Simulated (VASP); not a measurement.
# TaF3 in VASP: single point with PBE

Aim: the single point of TaF3 with PBE.

Program: VASP 6.6.1. These are calculated values, not measurements. Logs are shortened: lines on timing, memory, paths and dates and some standing lists are left out, and cuts for length are marked.

## (1) The cell of the first run

The cell holds a sheet with vacuum, 4 atoms: a = 2.664 Å, b = 4.139 Å, c = 30.331 Å, α = 90.00°, β = 90.00°, γ = 90.00°.

## (2) Single point, PBE

INCAR reads:

```
SYSTEM = TaF3
PREC = Accurate
ENCUT = 520
EDIFF = 1E-6
ISMEAR = 0
SIGMA = 0.1
LREAL = .False.
LASPH = .True.
NELM = 120
ALGO = Normal
ISIF = 2
LWAVE = .False.
LCHARG = .False.
LDIPOL = .True.
IDIPOL = 3
DIPOL = 0.5 0.5 0.280
GGA = PE
NBANDS = 25
GGA_COMPAT = .False.
NELMDL = -8
```

KPOINTS reads:

```
Automatic mesh
0
Gamma
  18 12 1
  0 0 0
```

POSCAR reads:

```
TaF3
1.0
    2.6642109422      0.0000000000      0.0000000000
    0.0000000000      4.1389921740      0.0000000000
    0.0000000000      0.0000000000     30.3313851768
Ta F
1 3
Direct
    0.0000000000      0.0000000000      0.2802377785
    0.0000000000      0.5000000000      0.2802377785
    0.5000000000      0.0000000000      0.3339996455
    0.5000000000      0.0000000000      0.2264759114
```

Potentials or basis: VASP PAW PBE potentials, release 64 (Ta_sv_GW, F).

On the command line:

```console
> cat potpaw_PBE.64/Ta_sv_GW/POTCAR potpaw_PBE.64/F/POTCAR > POTCAR
> mpirun -np 1 vasp_std > vasp.out
```

OUTCAR:

```text
SYSTEM = TaF3
   PREC = Accurate
   ENCUT = 520
   EDIFF = 1E-6
   ISMEAR = 0
   LREAL = .False.
   LASPH = .True.
   NELM = 120
   ISIF = 2
   GGA = PE
   NELMDL = -8

 ion  position               nearest neighbor table
   1  0.000  0.000  0.280-   2 2.07   2 2.07   3 2.11   3 2.11   4 2.11   4 2.11
   2  0.000  0.500  0.280-   1 2.07   1 2.07
   3  0.500  0.000  0.334-   1 2.11   1 2.11
   4  0.500  0.000  0.226-   1 2.11   1 2.11

  LATTYP: Found a simple orthorhombic cell.
 ALAT       =     2.6642109422
 B/A-ratio  =     1.5535527268
 C/A-ratio  =    11.3847536231

  Lattice vectors:

 A1 = (   2.6642109422,   0.0000000000,   0.0000000000)
 A2 = (   0.0000000000,   4.1389921740,   0.0000000000)
 A3 = (   0.0000000000,   0.0000000000,  30.3313851768)

Analysis of symmetry for initial positions (statically):
=====================================================================
 Subroutine PRICEL returns:
 Original cell was already a primitive cell.

 Routine SETGRP: Setting up the symmetry group for a
 simple orthorhombic supercell.

 Subroutine GETGRP returns: Found  8 space group operations
 (whereof  4 operations were pure point group operations)
 out of a pool of  8 trial point group operations.

The static configuration has the point symmetry C_2v.
 The point group associated with its full space group is D_2h.

Analysis of symmetry for dynamics (positions and initial velocities):
=====================================================================
 Subroutine PRICEL returns:
 Original cell was already a primitive cell.

 Routine SETGRP: Setting up the symmetry group for a
 simple orthorhombic supercell.

 Subroutine GETGRP returns: Found  8 space group operations
 (whereof  4 operations were pure point group operations)
 out of a pool of  8 trial point group operations.

The dynamic configuration has the point symmetry C_2v.
 The point group associated with its full space group is D_2h.

 Subroutine INISYM returns: Found  8 space group operations
 (whereof  4 operations are pure point group operations),
 and found     1 'primitive' translations

----------------------------------------------------------------------------------------

                                     Primitive cell

  volume of cell :     334.4687

  direct lattice vectors                    reciprocal lattice vectors
     2.664210942  0.000000000  0.000000000     0.375345655  0.000000000  0.000000000
     0.000000000  4.138992174  0.000000000     0.000000000  0.241604709  0.000000000
     0.000000000  0.000000000 30.331385177     0.000000000  0.000000000  0.032969150

  length of vectors
     2.664210942  4.138992174 30.331385177     0.375345655  0.241604709  0.032969150

  position of ions in fractional coordinates (direct lattice)
     0.000000000  0.000000000  0.280237779
     0.000000000  0.500000000  0.280237779
     0.500000000  0.000000000  0.333999646
     0.500000000  0.000000000  0.226475911

  ion indices of the primitive-cell ions
   primitive index   ion index
                 1           1
                 2           2
                 3           3
                 4           4

----------------------------------------------------------------------------------------

 KPOINTS: Automatic mesh

Automatic generation of k-mesh.
 Grid dimensions read from file:
 generate k-points for:   18   12    1

 Generating k-lattice:

  Cartesian coordinates                     Fractional coordinates (reciprocal lattice)
     0.020852536  0.000000000  0.000000000     0.055555556  0.000000000  0.000000000
     0.000000000  0.020133726  0.000000000     0.000000000  0.083333333  0.000000000
     0.000000000  0.000000000  0.032969150     0.000000000  0.000000000  1.000000000

  Length of vectors
     0.020852536  0.020133726  0.032969150

  Shift w.r.t. Gamma in fractional coordinates (k-lattice)
     0.000000000  0.000000000  0.000000000

 Subroutine IBZKPT returns following result:
 ===========================================

 Found     70 irreducible k-points:

 Following reciprocal coordinates:
            Coordinates               Weight
  0.000000  0.000000  0.000000      1.000000
  0.055556  0.000000  0.000000      2.000000
  0.111111  0.000000  0.000000      2.000000
  0.166667  0.000000  0.000000      2.000000
  0.222222  0.000000  0.000000      2.000000
  0.277778  0.000000  0.000000      2.000000
[... 16 lines left out ...]
  0.111111  0.166667  0.000000      4.000000
  0.166667  0.166667  0.000000      4.000000
 [... further k-points ...]
   k-points           NKPTS =     70   k-points in BZ     NKDIM =     70   number of bands    NBANDS=     25
   number of dos      NEDOS =    301   number of ions     NIONS =      4
   total plane-waves  NPLWV = 153600
   dimension x,y,z NGX =    20 NGY =   32 NGZ =  240
   dimension x,y,z NGXF=    40 NGYF=   64 NGZF=  480
   ions per type =               1   3
   NGX,Y,Z   is equivalent  to a cutoff of  12.48, 12.85, 13.15 a.u.
   NGXF,Y,Z  is equivalent  to a cutoff of  24.96, 25.71, 26.31 a.u.
 SYSTEM =  TaF3
   PREC   = accura    normal or accurate (medium, high low for compatibility)
   ISTART =      0    job   : 0-new  1-cont  2-samecut
   ICHARG =      2    charge: 1-file 2-atom 10-const
   ISPIN  =      1    spin polarized calculation?
   LNONCOLLINEAR =      F non collinear calculations
   LSORBIT =      F    spin-orbit coupling
   LASPH  =      T    aspherical Exc in radial PAW
   ENCUT  =  520.0 eV  38.22 Ry    6.18 a.u.   4.95  7.70 56.40*2*pi/ulx,y,z
   NELM   =    120;   NELMIN=  2; NELMDL= -8     # of ELM steps
   EDIFF  = 0.1E-05   stopping-criterion for ELM
   LREAL  =      F    real-space projection
   EDIFFG = 0.1E-04   stopping-criterion for IOM
   NSW    =      0    number of steps for IOM
   IBRION =     -1    ionic relax: 0-MD 1-quasi-New 2-CG
   NFREE  =      0    steps in history (QN), initial steepest desc. (CG)
   ISIF   =      2    stress and relaxation
   ISYM   =      2    0-nonsym 1-usesym 2-fastsym
   POTIM  = 0.5000    time-step for ionic-motion
   TEBEG  =    0.0;   TEEND  =   0.0 temperature during run
   PSTRESS=    0.0 pullay stress
   NELECT =      34.0000    total number of electrons
   NUPDOWN=      -1.0000    fix difference up-down
   EMIN   =  10.00;   EMAX   =-10.00  energy-range for DOS
   EFERMI =   0.00;   METHOD = LEGACY
   ISMEAR =     0;   SIGMA  =   0.10  broadening in eV -4-tet -1-fermi 0-gaus
   EFERMI_NEDOS =   21; number of points for ismear=-14 and -15
   IALGO  =     38    algorithm
   IMIX   =      4    mixing-type and parameters
     AMIX     =   0.40;   BMIX     =  1.00
     AMIX_MAG =   1.60;   BMIX_MAG =  1.00
  volume/ion in A,a.u.               =      83.62       564.28
  Fermi-wavevector in a.u.,A,eV,Ry     =   0.764040  1.443826  7.942494  0.583757
  Thomas-Fermi vector in A             =   1.863854
   LORBIT       =      0    0 simple, 1 ext, 2 COOP (PROOUT), +10 PAW based schemes
   GGA     = PE    functional components
   LHFCALC =     F    Hartree Fock is set to
   AEXX    =    0.0000 exact exchange contribution
   IVDW    =     0    specifies the selected vdW correction
   LEPSILON=     F    determine dielectric tensor
   LRPA    =     F    only Hartree local field effects (RPA)
 non-spin polarized calculation
 Gauss-broadening in eV      SIGMA  =   0.10
  energy-cutoff  :      520.00
  volume of cell :      334.47
 maximum number of plane-waves:      9110
 NGX is ok and might be reduce to    20
   NGX =  9   NGY = 15   NGZ =113

 dipolmoment           0.000000      0.000000     -0.000000 electrons x Angstroem

 number of electron      33.9999986 magnetization

 dipolmoment           0.000000      0.000000      0.000002 electrons x Angstroem

 Free energy of the ion-electron system (eV)
  ---------------------------------------------------
  ext. energy  EPLUGINS =         0.00000000
  ---------------------------------------------------
  free energy    TOTEN  =       -29.97436045 eV

  energy without entropy =      -29.96768308  energy(sigma->0) =      -29.97102176

 E-fermi :  -3.0425     XC(G=0):  -1.9404

 val. band max:       -3.0530556986   @ k =   0.3333   0.4167   0.0000
 cond. band min:      -3.0402574235   @ k =   0.2222   0.0000   0.0000
 fundamental gap:      0.0127982750
 Fermi energy:        -3.0425059429

 k-point     1 :       0.0000    0.0000    0.0000
  band No.  band energies     occupation
      1     -73.2318      2.00000
      2     -40.0722      2.00000
      3     -39.9549      2.00000
      4     -38.6189      2.00000
      5     -30.0030      2.00000
      6     -28.9863      2.00000
[... 17 lines left out ...]
     24       1.7930      0.00000
     25       1.8370      0.00000

 k-point     2 :       0.0556    0.0000    0.0000
  band No.  band energies     occupation
      1     -73.2283      2.00000
      2     -40.0621      2.00000
      3     -39.9500      2.00000
      4     -38.6727      2.00000
      5     -29.9929      2.00000
      6     -28.9615      2.00000
[... 17 lines left out ...]
     24       1.6071      0.00000
     25       1.9111      0.00000

 k-point     3 :       0.1111    0.0000    0.0000
  band No.  band energies     occupation
      1     -73.2183      2.00000
      2     -40.0332      2.00000
      3     -39.9358      2.00000
      4     -38.8251      2.00000
      5     -29.9641      2.00000
      6     -28.8908      2.00000
[... 17 lines left out ...]
     24       1.7992      0.00000
     25       2.1230      0.00000

 k-point     4 :       0.1667    0.0000    0.0000
  band No.  band energies     occupation
      1     -73.2029      2.00000
      2     -39.9884      2.00000
      3     -39.9140      2.00000
      4     -39.0517      2.00000
      5     -29.9202      2.00000
      6     -28.7847      2.00000
[... 17 lines left out ...]
     24       2.1168      0.00000
     25       2.4593      0.00000

 k-point     5 :       0.2222    0.0000    0.0000
  band No.  band energies     occupation
      1     -73.1840      2.00000
      2     -39.9327      2.00000
      3     -39.8871      2.00000
      4     -39.3194      2.00000
      5     -29.8667      2.00000
      6     -28.6576      2.00000
[... 17 lines left out ...]
     24       2.5541      0.00000
     25       2.9173      0.00000

 k-point     6 :       0.2778    0.0000    0.0000
  band No.  band energies     occupation
      1     -73.1639      2.00000
      2     -39.8723      2.00000
      3     -39.8584      2.00000
      4     -39.5934      2.00000
      5     -29.8098      2.00000
      6     -28.5859      2.00000
[... 17 lines left out ...]
     24       3.1019      0.00000
     25       3.4097      0.00000
[... 393 lines left out ...]
 k-point    21 :       0.0000    0.1667    0.0000
  band No.  band energies     occupation
      1     -73.2316      2.00000
      2     -40.0716      2.00000
      3     -39.9916      2.00000
      4     -38.6184      2.00000
      5     -29.8486      2.00000
      6     -28.9871      2.00000
[... 17 lines left out ...]
     24       1.7751      0.00000
     25       2.0817      0.00000

 k-point    22 :       0.0556    0.1667    0.0000
  band No.  band energies     occupation
      1     -73.2282      2.00000
      2     -40.0616      2.00000
      3     -39.9866      2.00000
      4     -38.6722      2.00000
      5     -29.8389      2.00000
      6     -28.9623      2.00000
[... 17 lines left out ...]
     24       1.8395      0.00000
     25       2.1532      0.00000

 k-point    23 :       0.1111    0.1667    0.0000
  band No.  band energies     occupation
      1     -73.2182      2.00000
      2     -40.0326      2.00000
      3     -39.9722      2.00000
      4     -38.8246      2.00000
      5     -29.8109      2.00000
      6     -28.8914      2.00000
[... 17 lines left out ...]
     24       2.0313      0.00000
     25       2.2994      0.00000

 k-point    24 :       0.1667    0.1667    0.0000
  band No.  band energies     occupation
      1     -73.2028      2.00000
      2     -39.9878      2.00000
      3     -39.9500      2.00000
      4     -39.0512      2.00000
      5     -29.7685      2.00000
      6     -28.7851      2.00000
[... 17 lines left out ...]
     24       2.3473      0.00000
     25       2.6961      0.00000

 [... further k-points ...]

------------------------ aborting loop because EDIFF is reached ----------------------------------------

 vacuum level on the upper side and lower side of the slab       (xc-potential included)        -0.007        -0.007

  FORCE on cell =-STRESS in cart. coord.  units (eV):
  Direction    XX          YY          ZZ          XY          YZ          ZX
  --------------------------------------------------------------------------------------
  -------------------------------------------------------------------------------------
  Total       -0.0368120     -0.1306581     -0.0453076      0.0000000      0.0000000      0.0000000
  in kB       -0.1763374     -0.6258805     -0.2170332      0.0000000      0.0000000      0.0000000
  external PRESSURE =      -0.3397504 kB  Pullay stress =       0.0000000 kB

 VOLUME and BASIS-vectors are now :
 -----------------------------------------------------------------------------
  energy-cutoff  :      520.00
  volume of cell :      334.47
      direct lattice vectors                 reciprocal lattice vectors
     2.664210942  0.000000000  0.000000000     0.375345655  0.000000000  0.000000000
     0.000000000  4.138992174  0.000000000     0.000000000  0.241604709  0.000000000
     0.000000000  0.000000000 30.331385177     0.000000000  0.000000000  0.032969150

 POSITION                                       TOTAL-FORCE (eV/Angst)
 -----------------------------------------------------------------------------------
      0.00000      0.00000      8.50000         0.000000      0.000000     -0.000000
      0.00000      2.06950      8.50000         0.000000      0.000000     -0.000000
      1.33211      0.00000     10.13067         0.000000      0.000000      0.049307
      1.33211      0.00000      6.86933         0.000000      0.000000     -0.049307
 -----------------------------------------------------------------------------------
    total drift:                                0.000000      0.000000      0.000035

  FREE ENERGIE OF THE ION-ELECTRON SYSTEM (eV)
  ---------------------------------------------------
  free  energy   TOTEN  =       -29.9743604496 eV

  energy  without entropy=      -29.9676830751  energy(sigma->0) =      -29.97102176

 vacuum level on the upper side and lower side of the slab         1.608         1.608
```

It took 17 min on 1 thread of Intel Xeon Platinum 8559C (Emerald Rapids), shared host; peak memory 0.77 GiB.

Results:

* Free energy: -29.9744 eV
* Largest force: 0.049 eV/Å
* Band gap on the k mesh: zero (bands 17 and 18 overlap by 0.63 eV)

Forces on the atoms (eV/Å):
```
Ta   0.000  0.000  0.000
F    0.000  0.000  0.000
F    0.000  0.000  0.049
F    0.000  0.000 -0.049
```

Caveat: spin-orbit coupling is left out, which moves the levels of the heavy elements.
